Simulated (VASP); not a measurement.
# HoHgF4 (F-43m) in VASP: notebook

HoHgF4 is run at these levels: PBE; tasks: single point, relaxation of cell and atoms.

Everything below comes from runs of VASP 6.6.1. Logs are shortened: lines on timing, memory, paths and dates and some standing lists are left out, and cuts for length are marked.

## Step 1: The cell of the first run

Symmetry: F-43m, No. 216, cubic system. The conventional cell has a = 6.849 Å, b = 6.849 Å, c = 6.849 Å, α = 90.00°, β = 90.00°, γ = 90.00°. Within 3.7 Å of Ho (site symmetry -43m) lie 12 F at 2.84 Å and 4 Hg at 2.97 Å. Within 3.7 Å of Hg (site symmetry -43m) lie 12 F at 2.84 Å and 4 Ho at 2.97 Å. Within 3.2 Å of F (site symmetry 3m) lie 6 F at 2.40 to 2.44 Å and 3 Ho at 2.84 Å and 3 Hg at 2.84 Å.

The cell was generated, and may not be a known phase.

## Step 2: Single point, PBE

INCAR reads:

```
SYSTEM = HoHgF4
  PREC = Accurate
  ENCUT = 600
  EDIFF = 1E-6
  ISMEAR = 0
  SIGMA = 0.1
  LREAL = .False.
  LASPH = .True.
  NELM = 200
  ALGO = Normal
  ISIF = 2
  LWAVE = .False.
  LCHARG = .True.
  GGA = PE
  LELF = .True.
  LVHAR = .True.
  NBANDS = 34
  GGA_COMPAT = .False.
  LMAXMIX = 6
```

KPOINTS reads:

```
Automatic mesh
0
Gamma
  4 4 4
  0 0 0
```

POSCAR reads:

```
HoHgF4
1.0
    0.0000000000      3.4246912033      3.4246912033
    3.4246912033      0.0000000000      3.4246912033
    3.4246912033      3.4246912033      0.0000000000
Ho Hg F
1 1 4
Direct
    0.2500000000      0.2500000000      0.2500000000
    0.5000000000      0.5000000000      0.5000000000
    0.8758805619      0.8758805619      0.3723583144
    0.3723583144      0.8758805619      0.8758805619
    0.8758805619      0.3723583144      0.8758805619
    0.8758805619      0.8758805619      0.8758805619
```

Potentials or basis: VASP PAW PBE potentials, release 64 (Ho_3, Hg, F), 4f in core.

Started as:

```console
cat potpaw_PBE.64/Ho_3/POTCAR potpaw_PBE.64/Hg/POTCAR potpaw_PBE.64/F/POTCAR > POTCAR
mpirun -np 1 vasp_std > vasp.out
```

OUTCAR:

```text
SYSTEM = HoHgF4
   PREC = Accurate
   ENCUT = 600
   EDIFF = 1E-6
   ISMEAR = 0
   LREAL = .False.
   LASPH = .True.
   NELM = 200
   ISIF = 2
   GGA = PE

 ion  position               nearest neighbor table
   1  0.250  0.250  0.250-   3 2.84   4 2.84   5 2.84   6 2.84   6 2.84   6 2.84   4 2.84   5 2.84
                             3 2.84   3 2.84   4 2.84   5 2.84   2 2.97   2 2.97   2 2.97   2 2.97
   2  0.500  0.500  0.500-   4 2.84   5 2.84   3 2.84   4 2.84   3 2.84   5 2.84   6 2.84   6 2.84
                             6 2.84   3 2.84   4 2.84   5 2.84   1 2.97   1 2.97   1 2.97   1 2.97
   3  0.876  0.876  0.372-   1 2.84   1 2.84   1 2.84   2 2.84   2 2.84   2 2.84
   4  0.372  0.876  0.876-   1 2.84   1 2.84   1 2.84   2 2.84   2 2.84   2 2.84
   5  0.876  0.372  0.876-   1 2.84   1 2.84   1 2.84   2 2.84   2 2.84   2 2.84
   6  0.876  0.876  0.876-   1 2.84   1 2.84   1 2.84   2 2.84   2 2.84   2 2.84

  LATTYP: Found a face centered cubic cell.
 ALAT       =     6.8493824066

  Lattice vectors:

 A1 = (   0.0000000000,   3.4246912033,   3.4246912033)
 A2 = (   3.4246912033,   0.0000000000,   3.4246912033)
 A3 = (   3.4246912033,   3.4246912033,   0.0000000000)

Analysis of symmetry for initial positions (statically):
=====================================================================
 Subroutine PRICEL returns:
 Original cell was already a primitive cell.

 Routine SETGRP: Setting up the symmetry group for a
 face centered cubic supercell.

 Subroutine GETGRP returns: Found 24 space group operations
 (whereof 24 operations were pure point group operations)
 out of a pool of 48 trial point group operations.

The static configuration has the point symmetry T_d .

Analysis of symmetry for dynamics (positions and initial velocities):
=====================================================================
 Subroutine PRICEL returns:
 Original cell was already a primitive cell.

 Routine SETGRP: Setting up the symmetry group for a
 face centered cubic supercell.

 Subroutine GETGRP returns: Found 24 space group operations
 (whereof 24 operations were pure point group operations)
 out of a pool of 48 trial point group operations.

The dynamic configuration has the point symmetry T_d .

 Subroutine INISYM returns: Found 24 space group operations
 (whereof 24 operations are pure point group operations),
 and found     1 'primitive' translations

----------------------------------------------------------------------------------------

                                     Primitive cell

  volume of cell :      80.3330

  direct lattice vectors                    reciprocal lattice vectors
     0.000000000  3.424691203  3.424691203    -0.145998565  0.145998565  0.145998565
     3.424691203  0.000000000  3.424691203     0.145998565 -0.145998565  0.145998565
     3.424691203  3.424691203  0.000000000     0.145998565  0.145998565 -0.145998565

  length of vectors
     4.843244747  4.843244747  4.843244747     0.252876932  0.252876932  0.252876932

  position of ions in fractional coordinates (direct lattice)
     0.250000000  0.250000000  0.250000000
     0.500000000  0.500000000  0.500000000
     0.875880562  0.875880562  0.372358314
     0.372358314  0.875880562  0.875880562
     0.875880562  0.372358314  0.875880562
     0.875880562  0.875880562  0.875880562

  ion indices of the primitive-cell ions
   primitive index   ion index
                 1           1
                 2           2
                 3           3
                 4           4
                 5           5
                 6           6

----------------------------------------------------------------------------------------

 KPOINTS: Automatic mesh

Automatic generation of k-mesh.
 Grid dimensions read from file:
 generate k-points for:    4    4    4

 Generating k-lattice:

  Cartesian coordinates                     Fractional coordinates (reciprocal lattice)
    -0.036499641  0.036499641  0.036499641     0.250000000  0.000000000  0.000000000
     0.036499641 -0.036499641  0.036499641     0.000000000  0.250000000  0.000000000
     0.036499641  0.036499641 -0.036499641     0.000000000  0.000000000  0.250000000

  Length of vectors
     0.063219233  0.063219233  0.063219233

  Shift w.r.t. Gamma in fractional coordinates (k-lattice)
     0.000000000  0.000000000  0.000000000

 Subroutine IBZKPT returns following result:
 ===========================================

 Found      8 irreducible k-points:

 Following reciprocal coordinates:
            Coordinates               Weight
  0.000000  0.000000  0.000000      1.000000
  0.250000  0.000000  0.000000      8.000000
  0.500000  0.000000  0.000000      4.000000
  0.250000  0.250000  0.000000      6.000000
  0.500000  0.250000  0.000000     24.000000
 -0.250000  0.250000  0.000000     12.000000
  0.500000  0.500000  0.000000      3.000000
 -0.250000  0.500000  0.250000      6.000000
   k-points           NKPTS =      8   k-points in BZ     NKDIM =      8   number of bands    NBANDS=     34
   number of dos      NEDOS =    301   number of ions     NIONS =      6
   total plane-waves  NPLWV =  64000
   dimension x,y,z NGX =    40 NGY =   40 NGZ =   40
   dimension x,y,z NGXF=    80 NGYF=   80 NGZF=   80
   ions per type =               1   1   4
   NGX,Y,Z   is equivalent  to a cutoff of  13.73, 13.73, 13.73 a.u.
   NGXF,Y,Z  is equivalent  to a cutoff of  27.46, 27.46, 27.46 a.u.
 SYSTEM =  HoHgF4
   PREC   = accura    normal or accurate (medium, high low for compatibility)
   ISTART =      0    job   : 0-new  1-cont  2-samecut
   ICHARG =      2    charge: 1-file 2-atom 10-const
   ISPIN  =      1    spin polarized calculation?
   LNONCOLLINEAR =      F non collinear calculations
   LSORBIT =      F    spin-orbit coupling
   LASPH  =      T    aspherical Exc in radial PAW
   ENCUT  =  600.0 eV  44.10 Ry    6.64 a.u.   9.67  9.67  9.67*2*pi/ulx,y,z
   NELM   =    200;   NELMIN=  2; NELMDL= -5     # of ELM steps
   EDIFF  = 0.1E-05   stopping-criterion for ELM
   LREAL  =      F    real-space projection
   EDIFFG = 0.1E-04   stopping-criterion for IOM
   NSW    =      0    number of steps for IOM
   IBRION =     -1    ionic relax: 0-MD 1-quasi-New 2-CG
   NFREE  =      0    steps in history (QN), initial steepest desc. (CG)
   ISIF   =      2    stress and relaxation
   ISYM   =      2    0-nonsym 1-usesym 2-fastsym
   POTIM  = 0.5000    time-step for ionic-motion
   TEBEG  =    0.0;   TEEND  =   0.0 temperature during run
   PSTRESS=    0.0 pullay stress
   NELECT =      49.0000    total number of electrons
   NUPDOWN=      -1.0000    fix difference up-down
   EMIN   =  10.00;   EMAX   =-10.00  energy-range for DOS
   EFERMI =   0.00;   METHOD = LEGACY
   ISMEAR =     0;   SIGMA  =   0.10  broadening in eV -4-tet -1-fermi 0-gaus
   EFERMI_NEDOS =   21; number of points for ismear=-14 and -15
   IALGO  =     38    algorithm
   IMIX   =      4    mixing-type and parameters
     AMIX     =   0.40;   BMIX     =  1.00
     AMIX_MAG =   1.60;   BMIX_MAG =  1.00
  volume/ion in A,a.u.               =      13.39        90.35
  Fermi-wavevector in a.u.,A,eV,Ry     =   1.388381  2.623660 26.226628  1.927603
  Thomas-Fermi vector in A             =   2.512513
   LORBIT       =      0    0 simple, 1 ext, 2 COOP (PROOUT), +10 PAW based schemes
   GGA     = PE    functional components
   LHFCALC =     F    Hartree Fock is set to
   AEXX    =    0.0000 exact exchange contribution
   IVDW    =     0    specifies the selected vdW correction
   LEPSILON=     F    determine dielectric tensor
   LRPA    =     F    only Hartree local field effects (RPA)
 non-spin polarized calculation
 Gauss-broadening in eV      SIGMA  =   0.10
  energy-cutoff  :      600.00
  volume of cell :       80.33
 maximum number of plane-waves:      2733
 NGX is ok and might be reduce to    40
   NGX = 19   NGY = 19   NGZ = 19

 number of electron      48.9999993 magnetization

 Free energy of the ion-electron system (eV)
  ---------------------------------------------------
  ext. energy  EPLUGINS =         0.00000000
  ---------------------------------------------------
  free energy    TOTEN  =       -21.64047451 eV

  energy without entropy =      -21.57763132  energy(sigma->0) =      -21.60905291

 E-fermi :   1.1856     XC(G=0): -10.9613

 val. band max:        1.1556929595   @ k =   0.5000   0.0000   0.0000
 cond. band min:       1.1880935450   @ k =   0.2500   0.0000   0.0000
 fundamental gap:      0.0324005855
 Fermi energy:         1.1856304397

 k-point     1 :       0.0000    0.0000    0.0000
  band No.  band energies     occupation
      1     -22.9474      2.00000
      2     -22.9474      2.00000
      3     -22.9474      2.00000
      4     -20.3011      2.00000
      5     -18.9901      2.00000
      6     -18.9901      2.00000
[... 26 lines left out ...]
     33      10.8891      0.00000
     34      11.1698      0.00000

 k-point     2 :       0.2500    0.0000    0.0000
  band No.  band energies     occupation
      1     -22.9873      2.00000
      2     -22.9485      2.00000
      3     -22.9485      2.00000
      4     -20.1280      2.00000
      5     -19.1351      2.00000
      6     -18.9952      2.00000
[... 26 lines left out ...]
     33      10.8018      0.00000
     34      12.7783      0.00000

 k-point     3 :       0.5000    0.0000    0.0000
  band No.  band energies     occupation
      1     -23.0242      2.00000
      2     -22.9496      2.00000
      3     -22.9496      2.00000
      4     -19.8847      2.00000
      5     -19.3544      2.00000
      6     -19.0003      2.00000
[... 26 lines left out ...]
     33      10.7708      0.00000
     34      12.1292      0.00000

 k-point     4 :       0.2500    0.2500    0.0000
  band No.  band energies     occupation
      1     -22.9835      2.00000
      2     -22.9561      2.00000
      3     -22.9561      2.00000
      4     -20.0757      2.00000
      5     -19.2044      2.00000
      6     -18.9839      2.00000
[... 26 lines left out ...]
     33      10.4388      0.00000
     34      14.0400      0.00000

 k-point     5 :       0.5000    0.2500    0.0000
  band No.  band energies     occupation
      1     -23.0082      2.00000
      2     -22.9669      2.00000
      3     -22.9572      2.00000
      4     -19.8225      2.00000
      5     -19.4264      2.00000
      6     -18.9973      2.00000
[... 26 lines left out ...]
     33      10.1852      0.00000
     34      13.2858      0.00000

 k-point     6 :      -0.2500    0.2500    0.0000
  band No.  band energies     occupation
      1     -23.0028      2.00000
      2     -22.9693      2.00000
      3     -22.9496      2.00000
      4     -19.9151      2.00000
      5     -19.3269      2.00000
      6     -19.0003      2.00000
[... 26 lines left out ...]
     33      10.4956      0.00000
     34      13.1436      0.00000

 k-point     7 :       0.5000    0.5000    0.0000
  band No.  band energies     occupation
      1     -23.0113      2.00000
      2     -22.9647      2.00000
      3     -22.9647      2.00000
      4     -19.6396      2.00000
      5     -19.6350      2.00000
      6     -18.9780      2.00000
[... 26 lines left out ...]
     33       9.5568      0.00000
     34      14.3549      0.00000

 k-point     8 :      -0.2500    0.5000    0.2500
  band No.  band energies     occupation
      1     -23.0008      2.00000
      2     -22.9749      2.00000
      3     -22.9670      2.00000
      4     -19.6385      2.00000
      5     -19.6034      2.00000
      6     -19.0091      2.00000
[... 26 lines left out ...]
     33       9.7224      0.00000
     34      13.0681      0.00000

------------------------ aborting loop because EDIFF is reached ----------------------------------------

  FORCE on cell =-STRESS in cart. coord.  units (eV):
  Direction    XX          YY          ZZ          XY          YZ          ZX
  --------------------------------------------------------------------------------------
  -------------------------------------------------------------------------------------
  Total       -0.2262215     -0.2262215     -0.2262215     -0.0000000      0.0000000     -0.0000000
  in kB       -4.5118045     -4.5118045     -4.5118045     -0.0000000      0.0000000     -0.0000000
  external PRESSURE =      -4.5118045 kB  Pullay stress =       0.0000000 kB

 VOLUME and BASIS-vectors are now :
 -----------------------------------------------------------------------------
  energy-cutoff  :      600.00
  volume of cell :       80.33
      direct lattice vectors                 reciprocal lattice vectors
     0.000000000  3.424691203  3.424691203    -0.145998565  0.145998565  0.145998565
     3.424691203  0.000000000  3.424691203     0.145998565 -0.145998565  0.145998565
     3.424691203  3.424691203  0.000000000     0.145998565  0.145998565 -0.145998565

 POSITION                                       TOTAL-FORCE (eV/Angst)
 -----------------------------------------------------------------------------------
      1.71235      1.71235      1.71235         0.000000     -0.000000     -0.000000
      3.42469      3.42469      3.42469         0.000000     -0.000000     -0.000000
      4.27483      4.27483      5.99924        -0.007408     -0.007408      0.007408
      5.99924      4.27483      4.27483         0.007408     -0.007408     -0.007408
      4.27483      5.99924      4.27483        -0.007408      0.007408     -0.007408
      5.99924      5.99924      5.99924         0.007408      0.007408      0.007408
 -----------------------------------------------------------------------------------
    total drift:                               -0.000002     -0.000002     -0.000001

  FREE ENERGIE OF THE ION-ELECTRON SYSTEM (eV)
  ---------------------------------------------------
  free  energy   TOTEN  =       -21.6404745087 eV

  energy  without entropy=      -21.5776313206  energy(sigma->0) =      -21.60905291
```

It took 31 s on 1 thread of Intel Xeon Platinum 8488C (Sapphire Rapids), shared host; peak memory 0.25 GiB.

What came out:

```yaml
Free_energy: -21.6405 eV
Pressure: -0.5 GPa
Largest_force: 0.013 eV/Å
Band_gap_on_the_k_mesh: zero (an odd number of electrons rules out a gap without spin polarisation)
```

Forces in eV/Å, atoms in the order of the input:
```
Ho   0.000  0.000  0.000
Hg   0.000  0.000  0.000
F   -0.007 -0.007  0.007
F    0.007 -0.007 -0.007
F   -0.007  0.007 -0.007
F    0.007  0.007  0.007
```

Caveat: the k points lie up to 0.40 Å⁻¹ apart, too coarse for converged energies and pressures of a metal; spin-orbit coupling is left out, which moves the levels of the heavy elements; the 4f electrons are frozen in the core, so they carry no moment and show no levels; an odd number of electrons without spin polarisation forces a metal; a magnetic or distorted state may lie lower; the run has no spin polarisation. Spin polarisation is off, so any magnetic state and its effect on volume and gap are missing.

## Step 3: Single point, PBE

This run uses another cell than the first one, of 15.93 Å³/atom.

INCAR reads:

```
ALGO     = Normal         # electronic algorithm
EDIFF    = 1E-6           # SCF threshold, eV
ENCUT    = 600            # plane-wave cutoff, eV
GGA      = PE             # functional
GGA_COMPAT= False        
ISIF     = 2              # what is computed and relaxed
ISMEAR   = 0              # smearing method
LASPH    = True           # aspherical terms in the spheres
LCHARG   = True           # write CHGCAR
LELF     = True           # ELF
LMAXMIX  = 6              # l up to which the mixer works
LREAL    = False          # projectors in reciprocal space
LVHAR    = True         
LWAVE    = False          # write WAVECAR
NBANDS   = 34             # bands
NELM     = 200            # most SCF steps
PREC     = Accurate       # precision mode
SIGMA    = 0.1            # smearing width, eV
```

KPOINTS reads:

```
k-points
0
Gamma
  4 4 4
```

POSCAR reads:

```
HoHgF4
1.0
    0.0000000000      3.6287148600      3.6287148600
    3.6287148600      0.0000000000      3.6287148600
    3.6287148600      3.6287148600      0.0000000000
Ho Hg F
1 1 4
Direct
    0.2500000000      0.2500000000      0.2500000000
    0.5000000000      0.5000000000      0.5000000000
    0.8751941800      0.8751941800      0.3744174500
    0.3744174500      0.8751941800      0.8751941800
    0.8751941800      0.3744174500      0.8751941800
    0.8751941800      0.8751941800      0.8751941800
```

Potentials or basis: VASP PAW PBE potentials, release 64 (Ho_3, Hg, F), 4f in core.

Started as:

```console
cat potpaw_PBE.64/Ho_3/POTCAR potpaw_PBE.64/Hg/POTCAR potpaw_PBE.64/F/POTCAR > POTCAR
mpirun -np 1 vasp_std > vasp.out
```

It took 42 s on 1 thread of Intel Xeon Platinum 8488C (Sapphire Rapids), shared host; peak memory 0.26 GiB.

It converged, with:

```yaml
Free_energy: -21.0905 eV
Pressure: -10.0 GPa
Largest_force: 0.196 eV/Å
Band_gap_on_the_k_mesh: zero (an odd number of electrons rules out a gap without spin polarisation)
```

Forces on the atoms (eV/Å):
```
Ho   0.000  0.000  0.000
Hg   0.000  0.000  0.000
F   -0.113 -0.113  0.113
F    0.113 -0.113 -0.113
F   -0.113  0.113 -0.113
F    0.113  0.113  0.113
```

Levels at points of the mesh, in eV from the Fermi level:
| k point | band 21 | band 22 | band 23 | band 24 | band 25 | band 26 | band 27 | band 28 |
| --- | --- | --- | --- | --- | --- | --- | --- | --- |
| (0.00, 0.00, 0.00) | -0.69 | -0.69 | 0.04 | 0.04 | 0.04 | 3.12 | 3.12 | 3.12 |
| (0.50, 0.00, 0.00) | -1.22 | -0.68 | -0.36 | -0.02 | -0.02 | 3.39 | 3.39 | 3.50 |
| (0.50, 0.50, 0.00) | -1.38 | -1.32 | -0.11 | -0.11 | 0.13 | 2.91 | 3.41 | 3.41 |

Caveat: the k points lie up to 0.37 Å⁻¹ apart, too coarse for converged energies and pressures of a metal; spin-orbit coupling is left out, which moves the levels of the heavy elements; the 4f electrons are frozen in the core, so they carry no moment and show no levels; an odd number of electrons without spin polarisation forces a metal; a magnetic or distorted state may lie lower; the run has no spin polarisation.

(Part 1 of 2 ends here.)

The gap in the log of VASP goes by the Fermi energy; the results here count the filled bands.